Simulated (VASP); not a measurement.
**Fe: single point with PBEsol-based global hybrid with 25 % exact exchange**

Fe:

```
Fe
1.0
    -1.43762    1.43762    1.43762
     1.43762   -1.43762    1.43762
     1.43762    1.43762   -1.43762
Fe
1
Direct
  0.00000 0.00000 0.00000
```

| Quantity | Value |
| --- | --- |
| Program | VASP 6.6.1 |
| Task | single point |
| Functional | PBEsol-based global hybrid with 25 % exact exchange |
| Potentials or basis | VASP PAW PBE potentials, release 64 (Fe_sv) |
| Cutoff | 510 eV |
| k mesh | 7 × 7 × 7 |
| Occupations | fermi-dirac, width 0.05 eV |
| Spin | collinear spin, ferromagnetic start |
| Starting moments | [3.0] μB |

```yaml
Pressure: -2.5 GPa
Net_moment: 2.85 μB per cell
Site_moments: Fe +3.03 μB
Valence_electrons_inside_the_program's_atomic_spheres: Fe 13.69
```

Levels at points of the mesh, in eV from the Fermi level:
Spin up:
```
           k point  band 5  band 6  band 7  band 8  band 9  band 10  band 11  band 12  band 13  band 14
(0.00, 0.00, 0.00)   -9.97   -5.46   -5.46   -5.46   -4.17    -4.17    25.40    25.40    25.40    30.80
```
Spin down:
| k point | band 3 | band 4 | band 5 | band 6 | band 7 | band 8 | band 9 | band 10 | band 11 | band 12 |
| --- | --- | --- | --- | --- | --- | --- | --- | --- | --- | --- |
| (0.00, 0.00, 0.00) | -54.56 | -54.56 | -10.35 | 1.35 | 1.35 | 1.35 | 4.10 | 4.10 | 24.90 | 24.90 |

Wall time 50 min on 1 thread of Intel(R) Xeon(R) Platinum 8375C CPU @ 2.90GHz (Ice Lake) (shared host), peak memory 0.14 GiB.

Caveat: the k points lie up to 0.44 Å⁻¹ apart; the PAW data sets were made with another functional, which shifts forces and pressure a little.
